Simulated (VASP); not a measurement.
AlAs, 2 atoms in the cell. It takes space group Imm2 (No. 44, orthorhombic). The conventional cell has a = 3.914 Å, b = 3.914 Å, c = 5.535 Å, α = 90.00°, β = 90.00°, γ = 90.00°. Al (site symmetry mm2) has 4 As at 2.33 to 2.46 Å within 3.1 Å. As (site symmetry mm2) has 4 Al at 2.33 to 2.46 Å within 3.1 Å.  This cell differs from its parent crystal: atoms displaced along a vibrational mode, the cell strained.

- Program: VASP 6.6.1
- Task: single point
- Functional: LDA
- Potentials or basis: VASP PAW LDA potentials, release 64 (Al, As)
- Cutoff: 500 eV
- k mesh: 8 × 8 × 8
- Occupations: gaussian, width 0.05 eV
- Spin: no spin polarisation
- Dipole correction: no
- Further INCAR settings: ALGO = Normal; EDIFF = 1e-06; NBANDS = 11

Potentials or basis: VASP PAW LDA potentials, release 64 (Al, As).

Command:

```sh
$ cat potpaw_LDA.64/Al/POTCAR potpaw_LDA.64/As/POTCAR > POTCAR
$ mpirun -np 1 vasp_std > vasp.out
```

Hardware: 1 thread of Intel(R) Xeon(R) Platinum 8259CL CPU @ 2.50GHz (Skylake/Cascade Lake), with other jobs on the host.

Q: How long does it take, and how much memory?

A: Wall time 30 s on 1 thread of Intel(R) Xeon(R) Platinum 8259CL CPU @ 2.50GHz (Skylake/Cascade Lake), with other jobs on the host, peak memory 0.17 GiB. Counts: scf iterations 12, k points 95.
